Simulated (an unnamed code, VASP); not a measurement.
## Al4Ru3 in VASP and in the unnamed code

The input INCAR:

```
SYSTEM = Al4Ru3
PREC = Accurate
ENCUT = 600
EDIFF = 1E-7
ISMEAR = 0
SIGMA = 0.1
LREAL = .FALSE.
LASPH = .TRUE.
NELM = 60
ALGO = Fast
ISIF = 3
LWAVE = .FALSE.
LCHARG = .FALSE.
GGA = PE
IBRION = 2
NSW = 100
EDIFFG = -0.01
```

Contents of KPOINTS:

```
Automatic mesh
0
G
  6 6 10
  0 0 0
```

POSCAR

```
Al4Ru3
1.0
    5.9906705642      0.0000000000      0.0000000000
    0.0000000000      5.9906705642      0.0000000000
    0.0000000000      0.0000000000      2.9635213207
Al Ru
4 3
Direct
    0.2538420122      0.2538420122      0.5000000000
    0.7461579878      0.7461579878      0.5000000000
    0.7461579878      0.2538420122      0.5000000000
    0.2538420122      0.7461579878      0.5000000000
    0.5000000000      0.0000000000      0.0000000000
    0.0000000000      0.5000000000      0.0000000000
    0.5000000000      0.5000000000      0.0000000000
```

Input for the unnamed code:

```yaml
crystal:
  lattice:
    - [5.9906705642, 0.0, 0.0]
    - [0.0, 5.9906705642, 0.0]
    - [0.0, 0.0, 2.9635213207]
  atoms:
    - { symbol: Al, position: [0.2538420122, 0.2538420122, 0.5] }
    - { symbol: Al, position: [0.7461579878, 0.7461579878, 0.5] }
    - { symbol: Al, position: [0.7461579878, 0.2538420122, 0.5] }
    - { symbol: Al, position: [0.2538420122, 0.7461579878, 0.5] }
    - { symbol: Ru, position: [0.5, 0.0, 0.0] }
    - { symbol: Ru, position: [0.0, 0.5, 0.0] }
    - { symbol: Ru, position: [0.5, 0.5, 0.0] }
basis:
  ecutwfc: 420
kpoints:
  mp_grid: { grid: [6, 6, 10] }
hamiltonian:
  xc: pbe
scf:
  occupations: { method: gaussian, width: 0.1 }
output:
  forces: true
  stress: true
  eigenvalues: true
relax:
  adjacent_minimum: "off"
  f_tol: 0.01
  max_steps: 80
  cell: { stress_tol: 0.05 }
```

Alike in both runs: task relaxation of cell and atoms; functional PBE; k mesh 6 × 6 × 10; occupations gaussian, width 0.1 eV; no spin polarisation.

|  | VASP | unnamed code |
| --- | --- | --- |
| version | VASP 6.6.1 | unnamed code |
| potentials or method | VASP PAW PBE potentials, release 64 (Al, Ru_pv) | scalar-relativistic, plane waves, PAW |
| plane-wave cutoff (eV) | 600 | 420 |
| valence electrons in the cell | 54 | 60 |

|  | VASP | unnamed code | unnamed code less VASP |
| --- | --- | --- | --- |
| gap on the k mesh at the Fermi level, each at its own relaxed structure (eV) | none | none | - |
| relaxed volume (Å³/atom) | 15.13 | 15.14 | +0.007 |
| relaxed length of the cell vector where the two differ most in proportion (Å) | 5.974 | 5.975 | +0.0014 |

A gap of «none» marks a metal or a gap that the smearing closes. VASP's potentials hold 54 valence electrons a cell and the unnamed code's 60, so a difference there can come from the potentials and not from the codes.

Cost of the runs:

|  | VASP | unnamed code |
| --- | --- | --- |
| wall time | not given | 63 s |
| run on | 1 core | 1 thread |
| processor | Intel Xeon 8259CL | AMD EPYC 7R43 (Zen 3) |
| launch command | `mpirun -np 1 vasp_std > vasp.out` | `dft run input.yaml --threads 1 --pin off --max-ram 2560MiB --backend cpu --events-out ev --progress --plain --runs-dir out` |

Each run was timed once on a host shared with other jobs, which can slow it. The unnamed code's time covers its whole relaxation, of 5 steps. The unnamed code was a development build. These times show the scale of the cost.
